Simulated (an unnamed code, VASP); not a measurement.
# SrCl: VASP beside the unnamed code

File INCAR:

```
PREC     = Accurate       # precision mode
ENCUT    = 600            # plane-wave cutoff, eV
EDIFF    = 1E-7           # SCF threshold, eV
ISMEAR   = 0              # smearing method
SIGMA    = 0.1            # smearing width, eV
LREAL    = False          # projectors in reciprocal space
LASPH    = True           # aspherical terms in the spheres
NELM     = 60             # most SCF steps
ALGO     = Normal         # electronic algorithm
ISIF     = 3              # what is computed and relaxed
LWAVE    = False          # write WAVECAR
LCHARG   = False          # write CHGCAR
GGA      = PE             # functional
IBRION   = 2              # ionic algorithm
NSW      = 100            # ionic steps
EDIFFG   = -0.01          # ionic threshold
```

Contents of KPOINTS:

```
regular mesh
0
Gamma
  14 14 14
```

File POSCAR:

```
SrCl
1.0
    3.8832858523      0.0000000000      0.0000000000
    0.0000000000      3.8832858523      0.0000000000
    0.0000000000      0.0000000000      3.8832858523
Sr Cl
1 1
Direct
    0.0000000000      0.0000000000      0.0000000000
    0.5000000000      0.5000000000      0.5000000000
```

Input for the unnamed code:

```yaml
crystal:
  lattice:
    - [3.8832858523, 0.0, 0.0]
    - [0.0, 3.8832858523, 0.0]
    - [0.0, 0.0, 3.8832858523]
  atoms:
    - { symbol: Sr, position: [0.0, 0.0, 0.0] }
    - { symbol: Cl, position: [0.5, 0.5, 0.5] }
basis:
  ecutwfc: 420
kpoints:
  mp_grid: { grid: [14, 14, 14] }
hamiltonian:
  xc: pbe
scf:
  occupations: { method: gaussian, width: 0.1 }
output:
  forces: true
  stress: true
  eigenvalues: true
  write_density: true
  write_potential: true
  elf: true
  volumetric_format: npy
relax:
  adjacent_minimum: "off"
  f_tol: 0.01
  max_steps: 80
  cell: { stress_tol: 0.05 }
```

Change from the starting cell: species swapped into the HoPd type (Pm-3m, No. 221).

Alike in both runs: task relaxation of cell and atoms; functional PBE; k mesh 14 × 14 × 14; occupations gaussian, width 0.1 eV; no spin polarisation.

```csv
,VASP,unnamed code
version,VASP 6.6.1,unnamed code
potentials or method,"VASP PAW PBE potentials, release 64 (Sr_sv, Cl)","scalar-relativistic, plane waves, PAW"
plane-wave cutoff (eV),600,420
valence electrons in the cell,17,17
```

```csv
,VASP,unnamed code,unnamed code less VASP
"gap on the k mesh at the Fermi level, each at its own relaxed structure (eV)",none,none,-
relaxed volume (Å³/atom),29.28,29.28,0.000
relaxed length of the cell vector where the two differ most in proportion (Å),3.883,3.883,0.0000
```

A gap of «none» marks a metal or a gap that the smearing closes.

Noted on VASP's run: the relaxation stopped at its first step, so nothing moved.

Time and hardware:

|  | VASP | unnamed code |
| --- | --- | --- |
| wall time | not given | 6.5 s |
| run on | 1 core | 1 thread |
| processor | Intel Xeon 6975P-C (Granite Rapids) | Intel Xeon 6975P-C (Granite Rapids) |
| launch command | `mpirun -np 1 vasp_std > vasp.out` | `dft run input.yaml --threads 1 --pin off --max-ram 2560MiB --backend cpu --events-out ev --progress --plain --runs-dir out` |

Each run was timed once on a host shared with other jobs, which can slow it. The unnamed code's time covers its whole relaxation, of 2 steps. The unnamed code was a development build. These times show the scale of the cost.
